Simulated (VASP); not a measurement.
Wanted: the native input for a VASP 6.6.1 run.

| Item | Value |
| --- | --- |
| Task | relaxation of cell and atoms |
| Functional | PBE |
| Potentials or basis | VASP PAW PBE potentials, release 64 (In_d, Sb) |
| Cutoff | 500 eV |
| k mesh | 12 × 12 × 12 |
| Occupations | gaussian, width 0.1 eV |
| Spin | no spin polarisation |
| Dipole correction | no |
| Further INCAR settings | ALGO = Normal; EDIFF = 1e-07; IBRION = 2; EDIFFG = -0.002; NSW = 100; ISIF = 3 |

The structure of InSb lies in POSCAR:

```
InSb
1.0
    0.0000000000      3.3166107100      3.3166107100
    3.3166107100      0.0000000000      3.3166107100
    3.3166107100      3.3166107100      0.0000000000
In Sb
1 1
Direct
    0.0000000000      0.0000000000      0.0000000000
    0.7500000000      0.7500000000      0.7500000000
```

These files were run (other wordings do the same):

INCAR

```
SYSTEM = InSb
PREC = Accurate ; ENCUT = 500
EDIFF = 1E-7 ; ISMEAR = 0
SIGMA = 0.1 ; LREAL = .FALSE.
LASPH = .TRUE. ; NELM = 120
ALGO = Normal ; ISIF = 3
LWAVE = .FALSE. ; LCHARG = .FALSE.
GGA = PE ; IBRION = 2
NSW = 100 ; EDIFFG = -0.002
GGA_COMPAT = .FALSE. ; NELMIN = 4
```

KPOINTS

```
regular mesh
0
G
  12 12 12
  0 0 0
```

Potentials or basis: VASP PAW PBE potentials, release 64 (In_d, Sb).

Run with:

```sh
$ cat potpaw_PBE.64/In_d/POTCAR potpaw_PBE.64/Sb/POTCAR > POTCAR
$ mpirun -np 1 vasp_std > vasp.out
```

It gave:

```yaml
Relaxed_volume: 36.50 Å³/atom
Relaxed_cell: a = 4.691 Å, b = 4.691 Å, c = 4.691 Å, α = 60.00°, β = 60.00°, γ = 60.00°
Space_group_after_relaxing_to_0.1_Å: F-43m (No. 216)
Energy_gained_by_relaxing: 0.0 meV/atom
Ionic_steps: 2
Pressure_after_relaxing: 0.0 GPa
Band_gap_on_the_k_mesh: zero (filled and empty bands touch)
```

Caveat: semilocal functionals underestimate gaps, and a narrow one can read as zero; spin-orbit coupling is left out, which moves the levels of the heavy elements.

It took 2.1 min on 1 thread of Intel Xeon 8481C, with other jobs on the host, peak memory 0.25 GiB.
